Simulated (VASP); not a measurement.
Wanted: the native input for a VASP 6.6.1 run.

```
Task                   : electric field gradients
Functional             : LDA
Potentials or basis    : VASP PAW LDA potentials, release 64 (Ti_sv)
Cutoff                 : 400 eV
k mesh                 : 14 × 14 × 14
Occupations            : fermi-dirac, width 0.05 eV
Spin                   : no spin polarisation
Dipole correction      : no
Further INCAR settings : ALGO = Normal; EDIFF = 1e-08; NBANDS = 12
```

The structure of Ti lies in POSCAR:

```
Ti
1.0
    0.0000000000      2.0706000000      2.0300000000
    2.0706000000      0.0000000000      2.0300000000
    2.0706000000      2.0706000000      0.0000000000
Ti
1
Direct
    0.0000000000      0.0000000000      0.0000000000
```

This cell differs from its parent crystal: equal xx and yy strain of +2 %.

One way to write it, as run:

INCAR

```
PREC     = Accurate       # precision mode
ENCUT    = 400            # plane-wave cutoff, eV
EDIFF    = 1E-8           # SCF threshold, eV
ISMEAR   = -1             # smearing method
SIGMA    = 0.05           # smearing width, eV
LREAL    = F              # projectors in reciprocal space
LASPH    = T              # aspherical terms in the spheres
NELM     = 120            # most SCF steps
ALGO     = Normal         # electronic algorithm
ISIF     = 2              # what is computed and relaxed
LWAVE    = F              # write WAVECAR
LCHARG   = F              # write CHGCAR
GGA      = CA             # functional
LEFG     = T            
NBANDS   = 12             # bands
GGA_COMPAT= F
```

KPOINTS

```
Automatic mesh
0
Gamma
  14 14 14
```

Potentials or basis: VASP PAW LDA potentials, release 64 (Ti_sv).

Command:

```bash
$ cat potpaw_LDA.64/Ti_sv/POTCAR > POTCAR
$ mpirun -np 1 vasp_std > vasp.out
```

Results of the run:

- Pressure: -9.5 GPa
- Band gap on the k mesh: zero (bands 6 and 7 overlap by 1.22 eV)
- Largest electric field gradient by atom: Ti +1.8 V/Å²

Caveat: the cell differs from its parent crystal (equal xx and yy strain of +2 %); the cell stands under tension; without QUAD_EFG the Cq values of the log hold for a quadrupole moment of 1 mb, not for the nuclei.

It took 36 s on 1 thread of Intel(R) Xeon(R) Processor (Emerald Rapids) (shared host), peak memory 0.14 GiB.
